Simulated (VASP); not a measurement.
A run of VASP 6.6.1 is set up as follows.

File POSCAR:

```
TePt
1.0
    3.5591902800      0.0000000000      0.0000000000
    0.0000000000      3.5591902800      0.0000000000
    0.0000000000      0.0000000000      3.5591902800
Pt Te
1 1
Direct
    0.0000000000      0.0000000000      0.0000000000
    0.5000000000      0.5000000000      0.5000000000
```

INCAR.step1

```
SYSTEM = TePt
  ALGO = Normal
  EDIFF = 1E-5
  ENCUT = 550
  GGA = PE
  GGA_COMPAT = .FALSE.
  ISMEAR = -1
  LASPH = .TRUE.
  LCHARG = .FALSE.
  LDAU = .TRUE.
  LDAUJ = 0 0
  LDAUL = 2 -1
  LDAUTYPE = 2
  LDAUU = 8 0
  LMAXMIX = 4
  LREAL = .FALSE.
  LWAVE = .TRUE.
  NBANDS = 15
  NELM = 200
  PREC = Accurate
  SIGMA = 0.05
```

File INCAR.step2:

```
SYSTEM = TePt
  ALGO = Normal
  EDIFF = 1E-6
  ENCUT = 550
  GGA_COMPAT = .FALSE.
  ISIF = 2
  ISMEAR = -1
  ISTART = 1
  LASPH = .TRUE.
  LCHARG = .TRUE.
  LDAU = .TRUE.
  LDAUJ = 0 0
  LDAUL = 2 -1
  LDAUPRINT = 1
  LDAUTYPE = 2
  LDAUU = 8 0
  LELF = .TRUE.
  LMAXMIX = 4
  LMIXTAU = .TRUE.
  LREAL = .FALSE.
  LVHAR = .TRUE.
  LWAVE = .FALSE.
  METAGGA = R2SCAN
  NBANDS = 15
  NELM = 200
  PREC = Accurate
  SIGMA = 0.05
```

The input KPOINTS:

```
k-points
0
G
  8 8 8
  0 0 0
```

Potentials or basis: VASP PAW PBE potentials, release 64 (Pt, Te).

Run with:

```console
$ cat potpaw_PBE.64/Pt/POTCAR potpaw_PBE.64/Te/POTCAR > POTCAR
$ cp INCAR.step1 INCAR
$ mpirun -np 1 vasp_std > vasp.out
$ cp INCAR.step2 INCAR
$ mpirun -np 1 vasp_std > vasp.out
```

(1) Predict the band gap on the k mesh.

(2) What does it give for the pressure?

Results:

(1) zero (bands 8 and 9 overlap by 2.81 eV).

(2) -13.6 GPa.

Caveat: the cell stands under tension; the PAW data sets were made with another functional, which shifts forces and pressure a little; spin-orbit coupling is left out, which moves the levels of the heavy elements; U without spin polarisation on a metal has little footing; the U is typed as a test and isn't derived for this compound.

The r2SCAN+U single point behind this (2 atoms in its input) took 57 s of wall time on one MPI rank of Intel Xeon 8481C. The host was shared with other jobs.
